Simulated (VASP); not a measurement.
# BaTiO3 (R-3m) in VASP: a series of runs, part 2 of 2

VASP 6.6.1. The steps go on from the part before.

### 3 Single point, PBEsol

Input file INCAR:

```
SYSTEM = BaTiO3
PREC = Accurate
ENCUT = 1340
EDIFF = 1E-6
ISMEAR = 0
SIGMA = 0.05
LREAL = .FALSE.
LASPH = .TRUE.
NELM = 120
ALGO = Normal
ISIF = 2
LWAVE = .FALSE.
LCHARG = .FALSE.
GGA = PS
NBANDS = 28
GGA_COMPAT = .FALSE.
```

Input file KPOINTS:

```
Automatic mesh
0
G
  6 6 6
  0 0 0
```

Input file POSCAR:

```
BaTiO3
1.0
    4.0060000000      0.0600900000      0.0600900000
    0.0600900000      4.0060000000      0.0600900000
    0.0600900000      0.0600900000      4.0060000000
Ba Ti O
1 1 3
Direct
    0.5000000000      0.5000000000      0.5000000000
    0.0000000000      0.0000000000      0.0000000000
    0.5000000000      0.0000000000      0.0000000000
    0.0000000000      0.5000000000      0.0000000000
    0.0000000000      0.0000000000      0.5000000000
```

Potentials or basis: VASP PAW PBE potentials, release 64 (Ba_sv, Ti_sv, O_h).

On the command line:

```
> cat potpaw_PBE.64/Ba_sv/POTCAR potpaw_PBE.64/Ti_sv/POTCAR potpaw_PBE.64/O_h/POTCAR > POTCAR
> mpirun -np 1 vasp_std > vasp.out
```

OUTCAR:

```text
SYSTEM = BaTiO3
   PREC = Accurate
   ENCUT = 1340
   EDIFF = 1E-6
   ISMEAR = 0
   LREAL = .FALSE.
   LASPH = .TRUE.
   NELM = 120
   ISIF = 2
   GGA = PS

 ion  position               nearest neighbor table
   1  0.500  0.500  0.500-   3 2.79   4 2.79   3 2.79   5 2.79   4 2.79   5 2.79   3 2.88   3 2.88
                             4 2.88   5 2.88   4 2.88   5 2.88   2 3.43   2 3.43   2 3.43   2 3.43
   2  0.000  0.000  0.000-   3 2.00   4 2.00   5 2.00   5 2.00   4 2.00   3 2.00   1 3.43   1 3.43
                             1 3.43   1 3.43   1 3.43   1 3.43   1 3.57   1 3.57
   3  0.500  0.000  0.000-   2 2.00   2 2.00   1 2.79   1 2.79   1 2.88   1 2.88
   4  0.000  0.500  0.000-   2 2.00   2 2.00   1 2.79   1 2.79   1 2.88   1 2.88
   5  0.000  0.000  0.500-   2 2.00   2 2.00   1 2.79   1 2.79   1 2.88   1 2.88

  LATTYP: Found a trigonal (rhomboedric) cell.
 ALAT       =     4.0069012486
 COS(alpha) =     0.0302114049

  Lattice vectors:

 A1 = (   4.0060000000,   0.0600900000,   0.0600900000)
 A2 = (   0.0600900000,   4.0060000000,   0.0600900000)
 A3 = (   0.0600900000,   0.0600900000,   4.0060000000)

[... 180 lines left out ...]
 E-fermi :   4.3325     XC(G=0): -11.5107

 val. band max:        4.0692445272   @ k =   0.5000   0.5000   0.5000
 cond. band min:       5.6631277426   @ k =   0.0000   0.0000   0.0000
 fundamental gap:      1.5938832155
 Fermi energy:         4.3325143873

 k-point     1 :       0.0000    0.0000    0.0000
  band No.  band energies     occupation
      1     -52.3508      2.00000
      2     -28.6848      2.00000
      3     -28.6848      2.00000
      4     -28.6491      2.00000
      5     -20.7279      2.00000
      6     -12.7748      2.00000
[... 733 lines left out ...]
     27      12.1495      0.00000
     28      12.5231      0.00000

 [... further k-points ...]

------------------------ aborting loop because EDIFF is reached ----------------------------------------

  FORCE on cell =-STRESS in cart. coord.  units (eV):
  Direction    XX          YY          ZZ          XY          YZ          ZX
  --------------------------------------------------------------------------------------
  -------------------------------------------------------------------------------------
  Total       -1.0578642     -1.0578642     -1.0578642     -1.4696373     -1.4696373     -1.4696373
  in kB      -26.3814077    -26.3814077    -26.3814077    -36.6503597    -36.6503597    -36.6503597
  external PRESSURE =     -26.3814077 kB  Pullay stress =       0.0000000 kB

 VOLUME and BASIS-vectors are now :
 -----------------------------------------------------------------------------
  energy-cutoff  :     1340.00
  volume of cell :       64.25
      direct lattice vectors                 reciprocal lattice vectors
     4.006000000  0.060090000  0.060090000     0.249736282 -0.003690684 -0.003690684
     0.060090000  4.006000000  0.060090000    -0.003690684  0.249736282 -0.003690684
     0.060090000  0.060090000  4.006000000    -0.003690684 -0.003690684  0.249736282

 POSITION                                       TOTAL-FORCE (eV/Angst)
 -----------------------------------------------------------------------------------
      2.06309      2.06309      2.06309         0.000000      0.000000      0.000000
      0.00000      0.00000      0.00000        -0.000000     -0.000000      0.000000
      2.00300      0.03004      0.03004        -0.000000      0.000000      0.000000
      0.03004      2.00300      0.03004        -0.000000     -0.000000     -0.000000
      0.03004      0.03004      2.00300         0.000000     -0.000000      0.000000
 -----------------------------------------------------------------------------------
    total drift:                                0.000000      0.000000      0.000000

  FREE ENERGIE OF THE ION-ELECTRON SYSTEM (eV)
  ---------------------------------------------------
  free  energy   TOTEN  =       -41.9305178912 eV

  energy  without entropy=      -41.9305178912  energy(sigma->0) =      -41.93051789
```

OSZICAR:

```text
N       E                     dE             d eps       ncg     rms          rms(c)
DAV:   1     0.656934207592E+03    0.65693E+03   -0.34961E+04  1792   0.308E+03
DAV:   2     0.719605746453E+02   -0.58497E+03   -0.55926E+03  1832   0.621E+02
DAV:   3    -0.443337675539E+02   -0.11629E+03   -0.10925E+03  2584   0.211E+02
DAV:   4    -0.520013727597E+02   -0.76676E+01   -0.76333E+01  2328   0.535E+01
DAV:   5    -0.522659991734E+02   -0.26463E+00   -0.26429E+00  2700   0.966E+00    0.227E+01
DAV:   6    -0.421136882821E+02    0.10152E+02   -0.52248E+01  2664   0.645E+01    0.979E+00
DAV:   7    -0.420995914549E+02    0.14097E-01   -0.94282E+00  2500   0.214E+01    0.669E+00
DAV:   8    -0.419261463894E+02    0.17345E+00   -0.82225E-01  2124   0.804E+00    0.306E+00
DAV:   9    -0.419535050335E+02   -0.27359E-01   -0.28422E-01  2624   0.413E+00    0.140E+00
DAV:  10    -0.419323024065E+02    0.21203E-01   -0.11171E-01  2068   0.354E+00    0.533E-01
DAV:  11    -0.419305717729E+02    0.17306E-02   -0.12608E-02  2404   0.675E-01    0.112E-01
DAV:  12    -0.419310580609E+02   -0.48629E-03   -0.28047E-03  2524   0.476E-01    0.190E-01
DAV:  13    -0.419305163603E+02    0.54170E-03   -0.14513E-03  2360   0.388E-01    0.177E-02
DAV:  14    -0.419305174973E+02   -0.11370E-05   -0.45373E-05  2320   0.488E-02    0.604E-03
DAV:  15    -0.419305200964E+02   -0.25991E-05   -0.89945E-06  2196   0.297E-02    0.122E-02
DAV:  16    -0.419305178579E+02    0.22384E-05   -0.51960E-06  1764   0.245E-02    0.177E-03
DAV:  17    -0.419305178912E+02   -0.33301E-07   -0.45772E-07  1268   0.472E-03
   1 F= -.41930518E+02 E0= -.41930518E+02  d E =-.237990E-15
```

Run time: 3.3 min. Hardware: 1 thread of Intel Xeon Platinum 8488C (Sapphire Rapids), shared host; peak memory 0.48 GiB.

Results:

* Free energy: -41.9305 eV
* Pressure: -2.6 GPa
* Band gap on the k mesh: 1.59 eV (least direct gap 1.67 eV)

Stress tensor (GPa, compression positive):
```
-2.64 -3.67 -3.67
-3.67 -2.64 -3.67
-3.67 -3.67 -2.64
```

Caveat: the PAW data sets were made with another functional, which shifts forces and pressure a little; spin-orbit coupling is left out, which moves the levels of the heavy elements. Expect the measured gap to be larger: semilocal functionals such as PBEsol lack the derivative discontinuity.
